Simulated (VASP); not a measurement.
# As in VASP: single point with LDA

Aim: the single point of As with LDA.

Program: VASP 6.6.1. These are calculated values, not measurements. Logs are shortened: lines on timing, memory, paths and dates and some standing lists are left out, and cuts for length are marked.

**1. The cell of the first run**

The cell holds a sheet with vacuum, 2 atoms: a = 3.513 Å, b = 3.513 Å, c = 26.600 Å, α = 90.00°, β = 90.00°, γ = 120.00°.

**2. Single point, LDA**

INCAR

```
ALGO = Normal ; DIPOL = 0.5 0.5 0.289
EDIFF = 1E-6 ; ENCUT = 400
GGA_COMPAT = F ; IDIPOL = 3
ISIF = 2 ; ISMEAR = 0
LASPH = T ; LCHARG = F
LDIPOL = T ; LREAL = F
LWAVE = F ; NBANDS = 12
NELM = 120 ; NELMDL = -8
PREC = Accurate ; SIGMA = 0.03
```

KPOINTS

```
k-points
0
Gamma
  12 12 1
```

POSCAR

```
As
1.0
    3.5128969267      0.0000000000      0.0000000000
   -1.7564484634      3.0422579794      0.0000000000
    0.0000000000      0.0000000000     26.6000000028
As
2
Direct
    0.3333333333      0.6666666667      0.2634995726
    0.6666666667      0.3333333333      0.3154477957
```

Potentials or basis: VASP PAW LDA potentials, release 64 (As).

Started as:

```console
$ cat potpaw_LDA.64/As/POTCAR > POTCAR
$ mpirun -np 1 vasp_std > vasp.out
```

OUTCAR:

```text
EDIFF = 1E-6
   ENCUT = 400
   ISIF = 2
   ISMEAR = 0
   LASPH = T
   LREAL = F
   NELM = 120
   NELMDL = -8
   PREC = Accurate

 ion  position               nearest neighbor table
   1  0.333  0.667  0.263-   2 2.45   2 2.45   2 2.45
   2  0.667  0.333  0.315-   1 2.45   1 2.45   1 2.45

  LATTYP: Found a hexagonal cell.
 ALAT       =     3.5128969267
 C/A-ratio  =     7.5720980598

  Lattice vectors:

 A1 = (   3.5128969267,   0.0000000000,   0.0000000000)
 A2 = (  -1.7564484634,   3.0422579794,   0.0000000000)
 A3 = (   0.0000000000,   0.0000000000,  26.6000000028)

Analysis of symmetry for initial positions (statically):
=====================================================================
 Subroutine PRICEL returns:
 Original cell was already a primitive cell.

 Routine SETGRP: Setting up the symmetry group for a
 hexagonal supercell.

 Subroutine GETGRP returns: Found 12 space group operations
 (whereof  6 operations were pure point group operations)
 out of a pool of 24 trial point group operations.

The static configuration has the point symmetry C_3v.
 The point group associated with its full space group is D_3d.

Analysis of symmetry for dynamics (positions and initial velocities):
=====================================================================
 Subroutine PRICEL returns:
 Original cell was already a primitive cell.

 Routine SETGRP: Setting up the symmetry group for a
 hexagonal supercell.

 Subroutine GETGRP returns: Found 12 space group operations
 (whereof  6 operations were pure point group operations)
 out of a pool of 24 trial point group operations.

The dynamic configuration has the point symmetry C_3v.
 The point group associated with its full space group is D_3d.

 Subroutine INISYM returns: Found 12 space group operations
 (whereof  6 operations are pure point group operations),
 and found     1 'primitive' translations

----------------------------------------------------------------------------------------

                                     Primitive cell

  volume of cell :     284.2779

  direct lattice vectors                    reciprocal lattice vectors
     3.512896927  0.000000000  0.000000000     0.284665341  0.164351611  0.000000000
    -1.756448463  3.042257979  0.000000000     0.000000000  0.328703222  0.000000000
     0.000000000  0.000000000 26.600000003     0.000000000  0.000000000  0.037593985

  length of vectors
     3.512896927  3.512896927 26.600000003     0.328703222  0.328703222  0.037593985

  position of ions in fractional coordinates (direct lattice)
     0.333333333  0.666666667  0.263499573
     0.666666667  0.333333333  0.315447796

  ion indices of the primitive-cell ions
   primitive index   ion index
                 1           1
                 2           2

----------------------------------------------------------------------------------------

 KPOINTS: k-points

Automatic generation of k-mesh.
 Grid dimensions read from file:
 generate k-points for:   12   12    1

 Generating k-lattice:

  Cartesian coordinates                     Fractional coordinates (reciprocal lattice)
     0.023722112  0.013695968  0.000000000     0.083333333  0.000000000  0.000000000
     0.000000000  0.027391935  0.000000000     0.000000000  0.083333333  0.000000000
     0.000000000  0.000000000  0.037593985     0.000000000  0.000000000  1.000000000

  Length of vectors
     0.027391935  0.027391935  0.037593985

  Shift w.r.t. Gamma in fractional coordinates (k-lattice)
     0.000000000  0.000000000  0.000000000

 Subroutine IBZKPT returns following result:
 ===========================================

 Found     19 irreducible k-points:

 Following reciprocal coordinates:
            Coordinates               Weight
  0.000000  0.000000  0.000000      1.000000
  0.083333  0.000000  0.000000      6.000000
  0.166667  0.000000  0.000000      6.000000
  0.250000  0.000000  0.000000      6.000000
  0.333333  0.000000  0.000000      6.000000
  0.416667  0.000000  0.000000      6.000000
[... 11 lines left out ...]
  0.333333  0.250000  0.000000     12.000000
  0.333333  0.333333  0.000000      2.000000
   k-points           NKPTS =     19   k-points in BZ     NKDIM =     19   number of bands    NBANDS=     12
   number of dos      NEDOS =    301   number of ions     NIONS =      2
   total plane-waves  NPLWV = 103680
   dimension x,y,z NGX =    24 NGY =   24 NGZ =  180
   dimension x,y,z NGXF=    48 NGYF=   48 NGZF=  360
   ions per type =               2
   NGX,Y,Z   is equivalent  to a cutoff of  11.36, 11.36, 11.25 a.u.
   NGXF,Y,Z  is equivalent  to a cutoff of  22.72, 22.72, 22.50 a.u.
 SYSTEM =  unknown system
   PREC   = accura    normal or accurate (medium, high low for compatibility)
   ISTART =      0    job   : 0-new  1-cont  2-samecut
   ICHARG =      2    charge: 1-file 2-atom 10-const
   ISPIN  =      1    spin polarized calculation?
   LNONCOLLINEAR =      F non collinear calculations
   LSORBIT =      F    spin-orbit coupling
   LASPH  =      T    aspherical Exc in radial PAW
   ENCUT  =  400.0 eV  29.40 Ry    5.42 a.u.   5.73  5.73 43.38*2*pi/ulx,y,z
   NELM   =    120;   NELMIN=  2; NELMDL= -8     # of ELM steps
   EDIFF  = 0.1E-05   stopping-criterion for ELM
   LREAL  =      F    real-space projection
   EDIFFG = 0.1E-04   stopping-criterion for IOM
   NSW    =      0    number of steps for IOM
   IBRION =     -1    ionic relax: 0-MD 1-quasi-New 2-CG
   NFREE  =      0    steps in history (QN), initial steepest desc. (CG)
   ISIF   =      2    stress and relaxation
   ISYM   =      2    0-nonsym 1-usesym 2-fastsym
   POTIM  = 0.5000    time-step for ionic-motion
   TEBEG  =    0.0;   TEEND  =   0.0 temperature during run
   PSTRESS=    0.0 pullay stress
   NELECT =      10.0000    total number of electrons
   NUPDOWN=      -1.0000    fix difference up-down
   EMIN   =  10.00;   EMAX   =-10.00  energy-range for DOS
   EFERMI =   0.00;   METHOD = LEGACY
   ISMEAR =     0;   SIGMA  =   0.03  broadening in eV -4-tet -1-fermi 0-gaus
   EFERMI_NEDOS =   21; number of points for ismear=-14 and -15
   IALGO  =     38    algorithm
   IMIX   =      4    mixing-type and parameters
     AMIX     =   0.40;   BMIX     =  1.00
     AMIX_MAG =   1.60;   BMIX_MAG =  1.00
  volume/ion in A,a.u.               =     142.14       959.20
  Fermi-wavevector in a.u.,A,eV,Ry     =   0.536406  1.013661  3.914826  0.287732
  Thomas-Fermi vector in A             =   1.561711
   LORBIT       =      0    0 simple, 1 ext, 2 COOP (PROOUT), +10 PAW based schemes
   GGA     = CA    functional components
   LHFCALC =     F    Hartree Fock is set to
   AEXX    =    0.0000 exact exchange contribution
   IVDW    =     0    specifies the selected vdW correction
   LEPSILON=     F    determine dielectric tensor
   LRPA    =     F    only Hartree local field effects (RPA)
 non-spin polarized calculation
 Gauss-broadening in eV      SIGMA  =   0.03
  energy-cutoff  :      400.00
  volume of cell :      284.28
 maximum number of plane-waves:      5188
 NGX is ok and might be reduce to    24

 dipolmoment           0.000000      0.000000     -0.000005 electrons x Angstroem

 number of electron      10.0000003 magnetization

 dipolmoment           0.000000      0.000000      0.000001 electrons x Angstroem

 Free energy of the ion-electron system (eV)
  ---------------------------------------------------
  ext. energy  EPLUGINS =         0.00000000
  ---------------------------------------------------
  free energy    TOTEN  =       -10.46054638 eV

  energy without entropy =      -10.46054638  energy(sigma->0) =      -10.46054638

 E-fermi :  -3.7949     XC(G=0):  -2.0591

 val. band max:       -3.9720689038   @ k =   0.0000   0.0000   0.0000
 cond. band min:      -2.5406799343   @ k =   0.3333   0.0000   0.0000
 fundamental gap:      1.4313889695
 Fermi energy:        -3.7948963630

 k-point     1 :       0.0000    0.0000    0.0000
  band No.  band energies     occupation
      1     -18.0607      2.00000
      2     -11.3747      2.00000
      3      -4.8030      2.00000
      4      -3.9721      2.00000
      5      -3.9721      2.00000
      6      -1.8575      0.00000
      7      -0.3822      0.00000
      8      -0.3822      0.00000
      9       0.9058      0.00000
     10       1.2583      0.00000
     11       1.6751      0.00000
     12       1.9472      0.00000

 k-point     2 :       0.0833    0.0000    0.0000
  band No.  band energies     occupation
      1     -17.9614      2.00000
      2     -11.3454      2.00000
      3      -4.9475      2.00000
      4      -4.7450      2.00000
      5      -4.2029      2.00000
      6      -1.2534      0.00000
      7      -0.4723      0.00000
      8      -0.1474      0.00000
      9       1.0577      0.00000
     10       1.3710      0.00000
     11       1.7865      0.00000
     12       2.0632      0.00000

 k-point     3 :       0.1667    0.0000    0.0000
  band No.  band energies     occupation
      1     -17.6661      2.00000
      2     -11.3070      2.00000
      3      -6.4117      2.00000
      4      -4.7080      2.00000
      5      -4.6056      2.00000
      6      -1.7289      0.00000
      7       0.2787      0.00000
      8       0.3018      0.00000
      9       1.4128      0.00000
     10       1.7296      0.00000
     11       2.1188      0.00000
     12       2.3996      0.00000
[... 211 lines left out ...]
 k-point    18 :       0.3333    0.2500    0.0000
  band No.  band energies     occupation
      1     -14.8856      2.00000
      2     -13.5639      2.00000
      3      -8.5345      2.00000
      4      -6.6803      2.00000
      5      -5.6863      2.00000
      6      -1.9647      0.00000
      7       0.0573      0.00000
      8       0.7745      0.00000
      9       3.7737      0.00000
     10       4.3431      0.00000
     11       4.7596      0.00000
     12       5.3240      0.00000

 k-point    19 :       0.3333    0.3333    0.0000
  band No.  band energies     occupation
      1     -14.2036      2.00000
      2     -14.2036      2.00000
      3      -8.7978      2.00000
      4      -6.1533      2.00000
      5      -6.1533      2.00000
      6      -2.2458      0.00000
      7       0.5995      0.00000
      8       0.5995      0.00000
      9       4.0022      0.00000
     10       5.1117      0.00000
     11       5.1117      0.00000
     12       5.8836      0.00000

------------------------ aborting loop because EDIFF is reached ----------------------------------------

 vacuum level on the upper side and lower side of the slab       (xc-potential included)        -0.007        -0.007

  FORCE on cell =-STRESS in cart. coord.  units (eV):
  Direction    XX          YY          ZZ          XY          YZ          ZX
  --------------------------------------------------------------------------------------
  -------------------------------------------------------------------------------------
  Total        0.1231580      0.1231580      0.1736863     -0.0000000      0.0000000      0.0000000
  in kB        0.6941129      0.6941129      0.9788883     -0.0000000      0.0000000      0.0000000
  external PRESSURE =       0.7890380 kB  Pullay stress =       0.0000000 kB

 VOLUME and BASIS-vectors are now :
 -----------------------------------------------------------------------------
  energy-cutoff  :      400.00
  volume of cell :      284.28
      direct lattice vectors                 reciprocal lattice vectors
     3.512896927  0.000000000  0.000000000     0.284665341  0.164351611  0.000000000
    -1.756448463  3.042257979  0.000000000     0.000000000  0.328703222  0.000000000
     0.000000000  0.000000000 26.600000003     0.000000000  0.000000000  0.037593985

 POSITION                                       TOTAL-FORCE (eV/Angst)
 -----------------------------------------------------------------------------------
     -0.00000      2.02817      7.00909         0.000000     -0.000000     -0.130995
      1.75645      1.01409      8.39091        -0.000000      0.000000      0.130995
 -----------------------------------------------------------------------------------
    total drift:                               -0.000000     -0.000000      0.000015

  FREE ENERGIE OF THE ION-ELECTRON SYSTEM (eV)
  ---------------------------------------------------
  free  energy   TOTEN  =       -10.4605463789 eV

  energy  without entropy=      -10.4605463789  energy(sigma->0) =      -10.46054638

 vacuum level on the upper side and lower side of the slab         1.517         1.517
```

Wall time 45 s (1 thread of Intel Xeon 8481C, shared host); peak memory 0.24 GiB.

What came out:

- Free energy: -10.4605 eV
- Largest force: 0.131 eV/Å
- Band gap on the k mesh: 1.43 eV (least direct gap 2.11 eV)

Forces on the atoms (eV/Å):
```
As   0.000  0.000 -0.131
As   0.000  0.000  0.131
```
